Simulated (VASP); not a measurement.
# BeS3 (Fm-3m) in VASP: further runs

The runs below take BeS3 through single point, with PBE.

Everything below comes from runs of VASP 6.6.1. Logs are shortened: lines on timing, memory, paths and dates and some standing lists are left out, and cuts for length are marked.

## (1) The cell of the first run

The structure is cubic, space group Fm-3m (No. 225). Conventional cell: a = 6.099 Å, b = 6.099 Å, c = 6.099 Å, α = 90.00°, β = 90.00°, γ = 90.00°. Be (site symmetry m-3m) has 14 S at 2.64 to 3.05 Å within 3.5 Å. Within 3.5 Å of S (site symmetry m-3m) lie 8 S at 2.64 Å and 6 Be at 3.05 Å. S (site symmetry -43m) has 4 Be at 2.64 Å and 10 S at 2.64 to 3.05 Å within 3.5 Å.

## (2) Single point, PBE

INCAR

```
SYSTEM = BeS3
PREC = Accurate ; ENCUT = 600
EDIFF = 1E-6 ; ISMEAR = 0
SIGMA = 0.1 ; LREAL = .FALSE.
LASPH = .TRUE. ; NELM = 120
ALGO = Normal ; ISIF = 2
LWAVE = .FALSE. ; LCHARG = .FALSE.
GGA = PE ; NBANDS = 18
GGA_COMPAT = .FALSE.
```

KPOINTS

```
Automatic mesh
0
G
  4 4 4
  0 0 0
```

POSCAR

```
BeS3
1.0
    0.0000000000      3.0494815187      3.0494815187
    3.0494815187      0.0000000000      3.0494815187
    3.0494815187      3.0494815187      0.0000000000
Be S
1 3
Direct
    0.0000000000      0.0000000000      0.0000000000
    0.5000000000      0.5000000000      0.5000000000
    0.2500000000      0.2500000000      0.2500000000
    0.7500000000      0.7500000000      0.7500000000
```

Potentials or basis: VASP PAW PBE potentials, release 64 (Be, S).

Launch:

```console
cat potpaw_PBE.64/Be/POTCAR potpaw_PBE.64/S/POTCAR > POTCAR
mpirun -np 1 vasp_std > vasp.out
```

OUTCAR:

```text
SYSTEM = BeS3
   PREC = Accurate
   ENCUT = 600
   EDIFF = 1E-6
   ISMEAR = 0
   LREAL = .FALSE.
   LASPH = .TRUE.
   NELM = 120
   ISIF = 2
   GGA = PE

 ion  position               nearest neighbor table
   1  0.000  0.000  0.000-
   2  0.500  0.500  0.500-   3 2.64   3 2.64   3 2.64   4 2.64   4 2.64   4 2.64   4 2.64   3 2.64

   3  0.250  0.250  0.250-   2 2.64   2 2.64   2 2.64   2 2.64
   4  0.750  0.750  0.750-   2 2.64   2 2.64   2 2.64   2 2.64

  LATTYP: Found a face centered cubic cell.
 ALAT       =     6.0989630374

  Lattice vectors:

 A1 = (   0.0000000000,   3.0494815187,   3.0494815187)
 A2 = (   3.0494815187,   0.0000000000,   3.0494815187)
 A3 = (   3.0494815187,   3.0494815187,   0.0000000000)

Analysis of symmetry for initial positions (statically):
=====================================================================
 Subroutine PRICEL returns:
 Original cell was already a primitive cell.

 Routine SETGRP: Setting up the symmetry group for a
 face centered cubic supercell.

 Subroutine GETGRP returns: Found 48 space group operations
 (whereof 48 operations were pure point group operations)
 out of a pool of 48 trial point group operations.

The static configuration has the point symmetry O_h .

Analysis of symmetry for dynamics (positions and initial velocities):
=====================================================================
 Subroutine PRICEL returns:
 Original cell was already a primitive cell.

 Routine SETGRP: Setting up the symmetry group for a
 face centered cubic supercell.

 Subroutine GETGRP returns: Found 48 space group operations
 (whereof 48 operations were pure point group operations)
 out of a pool of 48 trial point group operations.

The dynamic configuration has the point symmetry O_h .

 Subroutine INISYM returns: Found 48 space group operations
 (whereof 48 operations are pure point group operations),
 and found     1 'primitive' translations

----------------------------------------------------------------------------------------

                                     Primitive cell

  volume of cell :      56.7163

  direct lattice vectors                    reciprocal lattice vectors
     0.000000000  3.049481519  3.049481519    -0.163962299  0.163962299  0.163962299
     3.049481519  0.000000000  3.049481519     0.163962299 -0.163962299  0.163962299
[... 72 lines left out ...]
   EDIFF  = 0.1E-05   stopping-criterion for ELM
   LREAL  =      F    real-space projection
   EDIFFG = 0.1E-04   stopping-criterion for IOM
   NSW    =      0    number of steps for IOM
   IBRION =     -1    ionic relax: 0-MD 1-quasi-New 2-CG
   NFREE  =      0    steps in history (QN), initial steepest desc. (CG)
   ISIF   =      2    stress and relaxation
   ISYM   =      2    0-nonsym 1-usesym 2-fastsym
   POTIM  = 0.5000    time-step for ionic-motion
   TEBEG  =    0.0;   TEEND  =   0.0 temperature during run
   PSTRESS=    0.0 pullay stress
   NELECT =      20.0000    total number of electrons
   NUPDOWN=      -1.0000    fix difference up-down
   EMIN   =  10.00;   EMAX   =-10.00  energy-range for DOS
   EFERMI =   0.00;   METHOD = LEGACY
   ISMEAR =     0;   SIGMA  =   0.10  broadening in eV -4-tet -1-fermi 0-gaus
   EFERMI_NEDOS =   21; number of points for ismear=-14 and -15
   IALGO  =     38    algorithm
   IMIX   =      4    mixing-type and parameters
     AMIX     =   0.40;   BMIX     =  1.00
     AMIX_MAG =   1.60;   BMIX_MAG =  1.00
  volume/ion in A,a.u.               =      14.18        95.69
  Fermi-wavevector in a.u.,A,eV,Ry     =   1.156597  2.185652 18.200748  1.337717
  Thomas-Fermi vector in A             =   2.293216
   LORBIT       =      0    0 simple, 1 ext, 2 COOP (PROOUT), +10 PAW based schemes
   GGA     = PE    functional components
   LHFCALC =     F    Hartree Fock is set to
   AEXX    =    0.0000 exact exchange contribution
   IVDW    =     0    specifies the selected vdW correction
   LEPSILON=     F    determine dielectric tensor
   LRPA    =     F    only Hartree local field effects (RPA)
 non-spin polarized calculation
 Gauss-broadening in eV      SIGMA  =   0.10
  energy-cutoff  :      600.00
  volume of cell :       56.72
 maximum number of plane-waves:      1924
 NGX is ok and might be reduce to    36
   NGX = 17   NGY = 17   NGZ = 17

 number of electron      20.0000003 magnetization

 Free energy of the ion-electron system (eV)
  ---------------------------------------------------
  ext. energy  EPLUGINS =         0.00000000
  ---------------------------------------------------
  free energy    TOTEN  =       -12.57918731 eV

  energy without entropy =      -12.56538193  energy(sigma->0) =      -12.57228462

 E-fermi :   7.8093     XC(G=0): -10.9691

 val. band max:        7.7616140642   @ k =  -0.2500   0.5000   0.2500
 cond. band min:       7.8982705431   @ k =   0.5000   0.2500   0.0000
 fundamental gap:      0.1366564788
 Fermi energy:         7.8093102868

 k-point     1 :       0.0000    0.0000    0.0000
  band No.  band energies     occupation
      1      -9.2334      2.00000
      2      -3.4345      2.00000
      3      -2.2441      2.00000
      4       3.2829      2.00000
      5       3.2829      2.00000
      6       3.2829      2.00000
[... 145 lines left out ...]
      5       2.7270      2.00000
      6       2.7270      2.00000
[... 10 lines left out ...]
     17      17.3775      0.00000
     18      17.3776      0.00000

------------------------ aborting loop because EDIFF is reached ----------------------------------------

  FORCE on cell =-STRESS in cart. coord.  units (eV):
  Direction    XX          YY          ZZ          XY          YZ          ZX
  --------------------------------------------------------------------------------------
  -------------------------------------------------------------------------------------
  Total       -0.0336258     -0.0336258     -0.0336258      0.0000000      0.0000000      0.0000000
  in kB       -0.9498946     -0.9498946     -0.9498946      0.0000000      0.0000000      0.0000000
  external PRESSURE =      -0.9498946 kB  Pullay stress =       0.0000000 kB

 VOLUME and BASIS-vectors are now :
 -----------------------------------------------------------------------------
  energy-cutoff  :      600.00
  volume of cell :       56.72
      direct lattice vectors                 reciprocal lattice vectors
     0.000000000  3.049481519  3.049481519    -0.163962299  0.163962299  0.163962299
     3.049481519  0.000000000  3.049481519     0.163962299 -0.163962299  0.163962299
     3.049481519  3.049481519  0.000000000     0.163962299  0.163962299 -0.163962299

 POSITION                                       TOTAL-FORCE (eV/Angst)
 -----------------------------------------------------------------------------------
      0.00000      0.00000      0.00000         0.000000      0.000000     -0.000000
      3.04948      3.04948      3.04948         0.000000      0.000000     -0.000000
      1.52474      1.52474      1.52474         0.000000      0.000000      0.000000
      4.57422      4.57422      4.57422        -0.000000     -0.000000     -0.000000
 -----------------------------------------------------------------------------------
    total drift:                                0.000000      0.000000      0.000000

  FREE ENERGIE OF THE ION-ELECTRON SYSTEM (eV)
  ---------------------------------------------------
  free  energy   TOTEN  =       -12.5791873134 eV

  energy  without entropy=      -12.5653819343  energy(sigma->0) =      -12.57228462
```

OSZICAR:

```text
N       E                     dE             d eps       ncg     rms          rms(c)
DAV:   1     0.845147291428E+02    0.84515E+02   -0.99986E+03   288   0.111E+03
DAV:   2    -0.720438354873E+01   -0.91719E+02   -0.88023E+02   392   0.179E+02
DAV:   3    -0.126242562645E+02   -0.54199E+01   -0.53540E+01   346   0.459E+01
DAV:   4    -0.126959477635E+02   -0.71691E-01   -0.71514E-01   340   0.613E+00
DAV:   5    -0.126970308113E+02   -0.10830E-02   -0.10818E-02   358   0.762E-01    0.156E+01
DAV:   6    -0.125830981549E+02    0.11393E+00   -0.38666E-01   324   0.321E+00    0.980E+00
DAV:   7    -0.125881198708E+02   -0.50217E-02   -0.10015E-01   368   0.193E+00    0.358E+00
DAV:   8    -0.125788174409E+02    0.93024E-02   -0.23527E-02   358   0.100E+00    0.290E-01
DAV:   9    -0.125791866743E+02   -0.36923E-03   -0.46474E-03   326   0.383E-01    0.210E-01
DAV:  10    -0.125791918397E+02   -0.51653E-05   -0.93397E-05   366   0.611E-02    0.101E-01
DAV:  11    -0.125791915719E+02    0.26779E-06   -0.49294E-05   344   0.377E-02    0.303E-02
DAV:  12    -0.125791874970E+02    0.40749E-05   -0.12390E-05   320   0.205E-02    0.671E-03
DAV:  13    -0.125791873134E+02    0.18356E-06   -0.16828E-06   230   0.871E-03
   1 F= -.12579187E+02 E0= -.12572285E+02  d E =-.138054E-01
```

stdout:

```text
POSCAR found type information on POSCAR BeS
 POSCAR found :  2 types and       4 ions
 scaLAPACK will be used
 LDA part: xc-table for (Slater+PW92), standard interpolation
 POSCAR, INCAR and KPOINTS ok, starting setup
 FFT: planning ... GRIDC
 FFT: planning ... GRID_SOFT
 FFT: planning ... GRID
 WAVECAR not read
 entering main loop
```

It took 17 s on 1 thread of Intel Xeon 8259CL, shared host; peak memory 0.19 GiB.

Results:

```yaml
Free_energy: -12.5792 eV
Pressure: -0.1 GPa
Band_gap_on_the_k_mesh: zero (bands 10 and 11 overlap by 1.72 eV)
```

Caveat: the k points lie up to 0.45 Å⁻¹ apart, too coarse for converged energies and pressures of a metal.

## (3) Single point, PBE

This run uses another cell than the first one, of 20.20 Å³/atom.

INCAR

```
SYSTEM = BeS3
  ALGO = Normal
  EDIFF = 1E-6
  ENCUT = 600
  GGA = PE
  GGA_COMPAT = .FALSE.
  ISIF = 2
  ISMEAR = 0
  LASPH = .TRUE.
  LCHARG = .FALSE.
  LREAL = .FALSE.
  LWAVE = .FALSE.
  NBANDS = 18
  NELM = 120
  PREC = Accurate
  SIGMA = 0.1
```

KPOINTS

```
k-points
0
G
  4 4 4
  0 0 0
```

POSCAR

```
BeS3
1.0
    0.0000000000      3.4311384582      3.4311384582
    3.4311384582      0.0000000000      3.4311384582
    3.4311384582      3.4311384582      0.0000000000
Be S
1 3
Direct
    0.0000000000      0.0000000000      0.0000000000
    0.5000000000      0.5000000000      0.5000000000
    0.2500000000      0.2500000000      0.2500000000
    0.7500000000      0.7500000000      0.7500000000
```

Potentials or basis: VASP PAW PBE potentials, release 64 (Be, S).

Launch:

```console
cat potpaw_PBE.64/Be/POTCAR potpaw_PBE.64/S/POTCAR > POTCAR
mpirun -np 1 vasp_std > vasp.out
```

Run time: 23 s. Hardware: 1 thread of Intel Xeon 8259CL, shared host; peak memory 0.22 GiB.

The run converged. Its results:

| Item | Value |
| --- | --- |
| Free energy | -11.1104 eV |
| Pressure | -14.2 GPa |
| Band gap on the k mesh | zero (bands 10 and 11 overlap by 0.67 eV) |

Levels at points of the mesh, in eV from the Fermi level:
| k point | band 7 | band 8 | band 9 | band 10 | band 11 | band 12 | band 13 | band 14 |
| --- | --- | --- | --- | --- | --- | --- | --- | --- |
| (0.00, 0.00, 0.00) | -2.61 | -2.61 | -2.61 | -0.47 | -0.47 | -0.47 | 0.45 | 4.90 |
| (0.50, 0.00, 0.00) | -2.35 | -2.35 | -1.36 | 0.13 | 0.60 | 0.60 | 2.36 | 4.00 |
| (0.50, 0.50, 0.00) | -1.35 | -0.28 | -0.28 | 0.20 | 0.59 | 0.59 | 1.84 | 4.39 |

Caveat: the k points lie up to 0.40 Å⁻¹ apart, too coarse for converged energies and pressures of a metal; semilocal functionals underestimate gaps, so a narrow gap can read as zero.
